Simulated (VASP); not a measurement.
Here is a VASP 6.6.1 calculation.

INCAR

```
ALGO = Normal
EDIFF = 1E-7
ENCUT = 520
GGA = RE
ISIF = 2
ISMEAR = -1
LASPH = True
LCHARG = True
LELF = True
LREAL = False
LVHAR = True
LWAVE = False
NBANDS = 20
NELM = 60
PREC = Accurate
SIGMA = 0.1
```

KPOINTS

```
k-points
0
Gamma
  16 16 9
```

Contents of POSCAR:

```
Mn
1.0
   -1.3788793235      1.6775134591      1.2299342394
    1.6775134591     -1.3788793235      1.2299342394
    2.8108364286      2.8108364286     -0.6829852731
Mn
2
Direct
    0.0416895037      0.9583104963      0.0000000000
    0.7083104963      0.2916895037      0.5000000000
```

Potentials or basis: VASP PAW PBE potentials, release 64 (Mn_pv).

Run with:

```sh
$ cat potpaw_PBE.64/Mn_pv/POTCAR > POTCAR
$ mpirun -np 1 vasp_std > vasp.out
```

Estimate the band gap on the k mesh.

zero (bands 13 and 14 overlap by 1.92 eV).

Predict the pressure.

0.0 GPa.

Caveat: the PAW data sets were made with another functional, which shifts forces and pressure a little; the run has no spin polarisation. Spin polarisation is off, so any magnetic state and its effect on volume and gap are missing.

Time and hardware: the revPBE single point behind this (2 atoms in its input) needed 5.1 min of wall time on one MPI rank of Intel Xeon 8259CL. The host was shared, so the time is rough.
